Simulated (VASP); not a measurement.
# Au in VASP: notebook

Au is run at these levels: PBE; tasks: single point.

Program: VASP 6.6.1. These are calculated values, not measurements. Logs are shortened: lines on timing, memory, paths and dates and some standing lists are left out, and cuts for length are marked.

## 1. The cell of the first run

Symmetry: I4/mmm, No. 139, tetragonal system. Conventional cell: a = 2.880 Å, b = 2.880 Å, c = 4.157 Å, α = 90.00°, β = 90.00°, γ = 90.00°. Au (site symmetry 4/mmm) has 12 Au at 2.88 to 2.91 Å within 3.8 Å.

## 2. Single point, PBE (x and y stretched by -2 %, z held)

Contents of INCAR:

```
ALGO = Normal ; EDIFF = 1E-6
ENCUT = 520 ; GGA = PE
ISIF = 2 ; ISMEAR = -1
LASPH = True ; LCHARG = False
LREAL = False ; LWAVE = False
NBANDS = 12 ; NELM = 60
PREC = Accurate ; SIGMA = 0.03
```

Contents of KPOINTS:

```
k-points
0
Gamma
  14 14 14
```

Contents of POSCAR:

```
Au
1.0
    0.0000000000      2.0367013513      2.0782666850
    2.0367013513      0.0000000000      2.0782666850
    2.0367013513      2.0367013513      0.0000000000
Au
1
Direct
    0.0000000000      0.0000000000      0.0000000000
```

Potentials or basis: VASP PAW PBE potentials, release 64 (Au).

Run with:

```console
$ cat potpaw_PBE.64/Au/POTCAR > POTCAR
$ mpirun -np 1 vasp_std > vasp.out
```

OUTCAR:

```text
EDIFF = 1E-6
   ENCUT = 520
   GGA = PE
   ISIF = 2
   ISMEAR = -1
   LASPH = True
   LREAL = False
   NELM = 60
   PREC = Accurate

 ion  position               nearest neighbor table
   1  0.000  0.000  0.000-

  LATTYP: Found a body centered tetragonal cell.
 ALAT       =     2.8803306735
 C/A-ratio  =     1.4430750636

  Lattice vectors:

 A1 = (  -2.0367013513,   0.0000000000,   2.0782666850)
 A2 = (   2.0367013513,   0.0000000000,   2.0782666850)
 A3 = (   0.0000000000,   2.0367013513,  -2.0782666850)

Analysis of symmetry for initial positions (statically):
=====================================================================
 Subroutine PRICEL returns:
 Original cell was already a primitive cell.

 Routine SETGRP: Setting up the symmetry group for a
 body centered tetragonal supercell.

 Subroutine GETGRP returns: Found 16 space group operations
 (whereof 16 operations were pure point group operations)
 out of a pool of 16 trial point group operations.

The static configuration has the point symmetry D_4h.

Analysis of symmetry for dynamics (positions and initial velocities):
=====================================================================
 Subroutine PRICEL returns:
 Original cell was already a primitive cell.

 Routine SETGRP: Setting up the symmetry group for a
 body centered tetragonal supercell.

 Subroutine GETGRP returns: Found 16 space group operations
 (whereof 16 operations were pure point group operations)
 out of a pool of 16 trial point group operations.

The dynamic configuration has the point symmetry D_4h.

 Subroutine INISYM returns: Found 16 space group operations
 (whereof 16 operations are pure point group operations),
 and found     1 'primitive' translations

----------------------------------------------------------------------------------------

                                     Primitive cell

  volume of cell :      17.2419

  direct lattice vectors                    reciprocal lattice vectors
     0.000000000  2.036701351  2.078266685    -0.245495001  0.245495001  0.240585101
     2.036701351  0.000000000  2.078266685     0.245495001 -0.245495001  0.240585101
     2.036701351  2.036701351  0.000000000     0.245495001  0.245495001 -0.240585101

  length of vectors
     2.909870239  2.909870239  2.880330674     0.422394107  0.422394107  0.422394107

  position of ions in fractional coordinates (direct lattice)
     0.000000000  0.000000000  0.000000000

  ion indices of the primitive-cell ions
   primitive index   ion index
                 1           1

----------------------------------------------------------------------------------------

 KPOINTS: k-points

Automatic generation of k-mesh.
 Grid dimensions read from file:
 generate k-points for:   14   14   14

 Generating k-lattice:

  Cartesian coordinates                     Fractional coordinates (reciprocal lattice)
    -0.017535357  0.017535357  0.017184650     0.071428571 -0.000000000  0.000000000
     0.017535357 -0.017535357  0.017184650    -0.000000000  0.071428571  0.000000000
     0.017535357  0.017535357 -0.017184650     0.000000000  0.000000000  0.071428571

  Length of vectors
     0.030171008  0.030171008  0.030171008

  Shift w.r.t. Gamma in fractional coordinates (k-lattice)
     0.000000000  0.000000000  0.000000000

 Subroutine IBZKPT returns following result:
 ===========================================

 Found    244 irreducible k-points:

 Following reciprocal coordinates:
            Coordinates               Weight
  0.000000  0.000000  0.000000      1.000000
  0.071429  0.000000  0.000000      8.000000
  0.142857 -0.000000  0.000000      8.000000
  0.214286  0.000000  0.000000      8.000000
  0.285714 -0.000000  0.000000      8.000000
  0.357143  0.000000  0.000000      8.000000
[... 16 lines left out ...]
  0.214286  0.142857  0.000000      8.000000
  0.285714  0.142857  0.000000      8.000000
 [... further k-points ...]
   k-points           NKPTS =    244   k-points in BZ     NKDIM =    244   number of bands    NBANDS=     12
   number of dos      NEDOS =    301   number of ions     NIONS =      1
   total plane-waves  NPLWV =  13824
   dimension x,y,z NGX =    24 NGY =   24 NGZ =   24
   dimension x,y,z NGXF=    48 NGYF=   48 NGZF=   48
   ions per type =               1
   NGX,Y,Z   is equivalent  to a cutoff of  13.71, 13.71, 13.85 a.u.
   NGXF,Y,Z  is equivalent  to a cutoff of  27.42, 27.42, 27.70 a.u.
 SYSTEM =  unknown system
   PREC   = accura    normal or accurate (medium, high low for compatibility)
   ISTART =      0    job   : 0-new  1-cont  2-samecut
   ICHARG =      2    charge: 1-file 2-atom 10-const
   ISPIN  =      1    spin polarized calculation?
   LNONCOLLINEAR =      F non collinear calculations
   LSORBIT =      F    spin-orbit coupling
   LASPH  =      T    aspherical Exc in radial PAW
   ENCUT  =  520.0 eV  38.22 Ry    6.18 a.u.   5.41  5.41  5.36*2*pi/ulx,y,z
   NELM   =     60;   NELMIN=  2; NELMDL= -5     # of ELM steps
   EDIFF  = 0.1E-05   stopping-criterion for ELM
   LREAL  =      F    real-space projection
   EDIFFG = 0.1E-04   stopping-criterion for IOM
   NSW    =      0    number of steps for IOM
   IBRION =     -1    ionic relax: 0-MD 1-quasi-New 2-CG
   NFREE  =      0    steps in history (QN), initial steepest desc. (CG)
   ISIF   =      2    stress and relaxation
   ISYM   =      2    0-nonsym 1-usesym 2-fastsym
   POTIM  = 0.5000    time-step for ionic-motion
   TEBEG  =    0.0;   TEEND  =   0.0 temperature during run
   PSTRESS=    0.0 pullay stress
   NELECT =      11.0000    total number of electrons
   NUPDOWN=      -1.0000    fix difference up-down
   EMIN   =  10.00;   EMAX   =-10.00  energy-range for DOS
   EFERMI =   0.00;   METHOD = LEGACY
   ISMEAR =    -1;   SIGMA  =   0.03  broadening in eV -4-tet -1-fermi 0-gaus
   EFERMI_NEDOS =   21; number of points for ismear=-14 and -15
   IALGO  =     38    algorithm
   IMIX   =      4    mixing-type and parameters
     AMIX     =   0.40;   BMIX     =  1.00
     AMIX_MAG =   1.60;   BMIX_MAG =  1.00
  volume/ion in A,a.u.               =      17.24       116.35
  Fermi-wavevector in a.u.,A,eV,Ry     =   1.409323  2.663233 27.023756  1.986190
  Thomas-Fermi vector in A             =   2.531390
   LORBIT       =      0    0 simple, 1 ext, 2 COOP (PROOUT), +10 PAW based schemes
   GGA     = PE    functional components
   LHFCALC =     F    Hartree Fock is set to
   AEXX    =    0.0000 exact exchange contribution
   IVDW    =     0    specifies the selected vdW correction
   LEPSILON=     F    determine dielectric tensor
   LRPA    =     F    only Hartree local field effects (RPA)
 non-spin polarized calculation
  energy-cutoff  :      520.00
  volume of cell :       17.24
 maximum number of plane-waves:       483
 NGX is ok and might be reduce to    24
   NGX = 11   NGY = 11   NGZ = 11

 number of electron      11.0000000 magnetization

 Free energy of the ion-electron system (eV)
  ---------------------------------------------------
  ext. energy  EPLUGINS =         0.00000000
  ---------------------------------------------------
  free energy    TOTEN  =        -3.20480816 eV

  energy without entropy =       -3.20398026  energy(sigma->0) =       -3.20439421

 E-fermi :   9.2281     XC(G=0): -12.6478

 val. band max:        9.2158954013   @ k =   0.5000   0.3571   0.1429
 cond. band min:       9.2469556340   @ k =  -0.2143   0.2857   0.1429
 fundamental gap:      0.0310602327
 Fermi energy:         9.2280910674

 k-point     1 :       0.0000    0.0000    0.0000
  band No.  band energies     occupation
      1      -0.4524      2.00000
      2       4.5295      2.00000
      3       4.7090      2.00000
      4       4.7090      2.00000
      5       6.0326      2.00000
      6       6.2270      2.00000
      7      23.8239      0.00000
      8      27.5311      0.00000
      9      27.8630      0.00000
     10      27.8630      0.00000
     11      32.6243      0.00000
     12      36.9974      0.00000

 k-point     2 :       0.0714    0.0000    0.0000
  band No.  band energies     occupation
      1      -0.2766      2.00000
      2       4.5367      2.00000
      3       4.7052      2.00000
      4       4.7683      2.00000
      5       6.0111      2.00000
      6       6.1964      2.00000
      7      24.0235      0.00000
      8      26.6455      0.00000
      9      27.8539      0.00000
     10      28.0680      0.00000
     11      33.4114      0.00000
     12      35.3381      0.00000

 k-point     3 :       0.1429   -0.0000    0.0000
  band No.  band energies     occupation
      1       0.2265      2.00000
      2       4.4573      2.00000
      3       4.7951      2.00000
      4       4.9086      2.00000
      5       5.9947      2.00000
      6       6.1472      2.00000
      7      24.0687      0.00000
      8      24.9295      0.00000
      9      28.3955      0.00000
     10      28.6140      0.00000
     11      32.0587      0.00000
     12      34.2127      0.00000
[... 286 lines left out ...]
 k-point    23 :       0.2143    0.1429    0.0000
  band No.  band energies     occupation
      1       0.9905      2.00000
      2       3.9485      2.00000
      3       5.1404      2.00000
      4       5.3120      2.00000
      5       5.6424      2.00000
      6       6.5131      2.00000
      7      24.0132      0.00000
      8      25.4479      0.00000
      9      26.2011      0.00000
     10      27.3076      0.00000
     11      29.9735      0.00000
     12      33.9348      0.00000

 k-point    24 :       0.2857    0.1429    0.0000
  band No.  band energies     occupation
      1       1.7126      2.00000
      2       3.8951      2.00000
      3       4.8716      2.00000
      4       5.3968      2.00000
      5       6.1827      2.00000
      6       6.7168      2.00000
      7      21.2882      0.00000
      8      25.3317      0.00000
      9      25.6544      0.00000
     10      27.2166      0.00000
     11      30.2573      0.00000
     12      33.7758      0.00000

 [... further k-points ...]

------------------------ aborting loop because EDIFF is reached ----------------------------------------

  FORCE on cell =-STRESS in cart. coord.  units (eV):
  Direction    XX          YY          ZZ          XY          YZ          ZX
  --------------------------------------------------------------------------------------
  -------------------------------------------------------------------------------------
  Total        0.6864956      0.6864956      0.6215226      0.0000000      0.0000000      0.0000000
  in kB       63.7914324     63.7914324     57.7539289      0.0000000      0.0000000      0.0000000
  external PRESSURE =      61.7789312 kB  Pullay stress =       0.0000000 kB

 VOLUME and BASIS-vectors are now :
 -----------------------------------------------------------------------------
  energy-cutoff  :      520.00
  volume of cell :       17.24
      direct lattice vectors                 reciprocal lattice vectors
     0.000000000  2.036701351  2.078266685    -0.245495001  0.245495001  0.240585101
     2.036701351  0.000000000  2.078266685     0.245495001 -0.245495001  0.240585101
     2.036701351  2.036701351  0.000000000     0.245495001  0.245495001 -0.240585101

 POSITION                                       TOTAL-FORCE (eV/Angst)
 -----------------------------------------------------------------------------------
      0.00000      0.00000      0.00000         0.000000      0.000000      0.000000
 -----------------------------------------------------------------------------------
    total drift:                               -0.000000      0.000000      0.000000

  FREE ENERGIE OF THE ION-ELECTRON SYSTEM (eV)
  ---------------------------------------------------
  free  energy   TOTEN  =        -3.2048081646 eV

  energy  without entropy=       -3.2039802613  energy(sigma->0) =       -3.20439421
```

It took 59 s on 1 thread of Intel Xeon 8259CL, shared host; peak memory 0.18 GiB.

Results:

- Free energy: -3.2048 eV
- Pressure: 6.2 GPa
- Band gap on the k mesh: zero (an odd number of electrons rules out a gap without spin polarisation)

Levels at points of the mesh, in eV from the Fermi level:
```csv
k point,band 3,band 4,band 5,band 6,band 7,band 8,band 9,band 10
"(0.00, 0.00, 0.00)",-4.52,-4.52,-3.20,-3.00,14.60,18.30,18.63,18.63
"(0.50, 0.00, 0.00)",-4.53,-1.96,-1.88,-0.85,3.06,14.02,16.90,17.32
"(0.50, 0.50, 0.00)",-1.96,-1.62,-1.62,0.88,5.42,10.27,10.27,17.35
"(0.50, 0.00, 0.50)",-1.97,-1.67,-1.53,1.22,5.89,9.90,9.93,17.04
```

Caveat: the cell differs from its parent crystal (x and y stretched by -2 %, z held); the cell stands under pressure; spin-orbit coupling is left out, which moves the levels of the heavy elements.

## 3. Single point, PBE

Contents of INCAR:

```
PREC = Accurate
ENCUT = 520
EDIFF = 1E-6
ISMEAR = -1
SIGMA = 0.03
LREAL = F
LASPH = T
NELM = 100
ALGO = Normal
ISIF = 2
LWAVE = F
LCHARG = T
GGA = PE
LELF = T
LVHAR = T
NBANDS = 12
```

Contents of KPOINTS:

```
Automatic mesh
0
Gamma
  18 18 18
```

POSCAR is that of step 2.

Potentials or basis: VASP PAW PBE potentials, release 64 (Au).

Run with:

```console
$ cat potpaw_PBE.64/Au/POTCAR > POTCAR
$ mpirun -np 1 vasp_std > vasp.out
```

Wall time 1.7 min (1 thread of Intel Xeon 8259CL, shared host); peak memory 0.22 GiB.

It converged, with:

```
Free energy            : -3.2079 eV
Pressure               : 6.3 GPa
Band gap on the k mesh : zero (an odd number of electrons rules out a gap without spin polarisation)
```

Stress tensor (GPa, compression positive):
```
6.51 0.00 0.00
0.00 6.51 0.00
0.00 0.00 5.91
```

Levels at points of the mesh, in eV from the Fermi level:
```tsv
k point	band 3	band 4	band 5	band 6	band 7	band 8	band 9	band 10
(0.00, 0.00, 0.00)	-4.54	-4.54	-3.22	-3.02	14.57	18.28	18.61	18.61
(0.50, 0.00, 0.00)	-4.55	-1.98	-1.90	-0.87	3.04	13.99	16.88	17.30
(0.50, 0.50, 0.00)	-1.98	-1.64	-1.64	0.86	5.40	10.24	10.24	17.32
(0.50, 0.00, 0.50)	-1.99	-1.69	-1.55	1.20	5.87	9.87	9.91	17.02
```

Caveat: the cell stands under pressure; spin-orbit coupling is left out, which moves the levels of the heavy elements.

(Continued in part 2 of 2.)

The gap in the log of VASP goes by the Fermi energy; the results here count the filled bands.